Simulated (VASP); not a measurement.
Set up this calculation in VASP 6.6.1, as the native input.

* Task: electric field gradients
* Functional: PBEsol
* Potentials or basis: VASP PAW PBE potentials, release 64 (K_sv)
* Cutoff: 400 eV
* k mesh: 10 × 10 × 10
* Occupations: fermi-dirac, width 0.08 eV
* Spin: no spin polarisation
* Dipole correction: no
* Further INCAR settings: ALGO = Normal; EDIFF = 1e-08; NBANDS = 10

The structure of K lies in POSCAR:

```
K
1.0
   -2.6441800000      2.6180000000      2.6180000000
    2.6180000000     -2.6441800000      2.6180000000
    2.6180000000      2.6180000000     -2.6441800000
K
1
Direct
    0.0000000000      0.0000000000      0.0000000000
```

This cell differs from its parent crystal: equal xy, yz and zx shear strains of -1 %.

These files were run (other wordings do the same):

INCAR

```
ALGO = Normal
EDIFF = 1E-8
ENCUT = 400
GGA = PS
GGA_COMPAT = False
ISIF = 2
ISMEAR = -1
LASPH = True
LCHARG = False
LEFG = True
LREAL = False
LWAVE = False
NBANDS = 10
NELM = 120
PREC = Accurate
SIGMA = 0.08
```

KPOINTS

```
k-points
0
Gamma
  10 10 10
```

Potentials or basis: VASP PAW PBE potentials, release 64 (K_sv).

Run with:

```console
$ cat potpaw_PBE.64/K_sv/POTCAR > POTCAR
$ mpirun -np 1 vasp_std > vasp.out
```

Results of the run:

The pressure is 0.0 GPa and the band gap on the k mesh is zero (an odd number of electrons rules out a gap without spin polarisation). The largest electric field gradient by atom is K +0.4 V/Å².

Caveat: the cell differs from its parent crystal (equal xy, yz and zx shear strains of -1 %); without QUAD_EFG the Cq values of the log hold for a quadrupole moment of 1 mb, not for the nuclei; the PAW data sets were made with another functional, which shifts forces and pressure a little.

Wall time 58 s on 1 thread of Intel(R) Xeon(R) Processor (Emerald Rapids) (shared host), peak memory 0.2 GiB.
